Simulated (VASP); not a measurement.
Wanted: the native input for a VASP 6.6.1 run.

* Task: single point
* Functional: LDA
* Potentials or basis: VASP PAW LDA potentials, release 64 (Fe, B)
* Cutoff: 520 eV
* k mesh: 18 × 18 × 16
* Occupations: gaussian, width 0.2 eV
* Spin: no spin polarisation
* Dipole correction: no
* Further INCAR settings: ALGO = Normal; EDIFF = 1e-07; NBANDS = 14

The structure of FeB2 lies in POSCAR:

```
FeB2
1.0
    3.0285529700      0.0000000000      0.0000000000
   -1.5142764850      2.6228038087      0.0000000000
    0.0000000000      0.0000000000      2.5531647469
Fe B
1 2
Direct
    0.0000000000      0.0000000000      0.0000000000
    0.3333333333      0.6666666667      0.5000000000
    0.6666666667      0.3333333333      0.5000000000
```

These files were run (other wordings do the same):

INCAR

```
SYSTEM = FeB2
  ALGO = Normal
  EDIFF = 1E-7
  ENCUT = 520
  ISIF = 2
  ISMEAR = 0
  LASPH = .True.
  LCHARG = .False.
  LREAL = .False.
  LWAVE = .False.
  NBANDS = 14
  NELM = 80
  PREC = Accurate
  SIGMA = 0.2
```

KPOINTS

```
k-points
0
Gamma
  18 18 16
  0 0 0
```

Potentials or basis: VASP PAW LDA potentials, release 64 (Fe, B).

Launch:

```bash
$ cat potpaw_LDA.64/Fe/POTCAR potpaw_LDA.64/B/POTCAR > POTCAR
$ mpirun -np 1 vasp_std > vasp.out
```

Results of the run:

```yaml
Pressure: 3.6 GPa
Band_gap_on_the_k_mesh: zero (bands 7 and 8 overlap by 2.46 eV)
```

Caveat: the cell stands under pressure; the run has no spin polarisation.

It took 110 s on 1 thread of Intel Xeon 8259CL (shared host), peak memory 0.2 GiB.
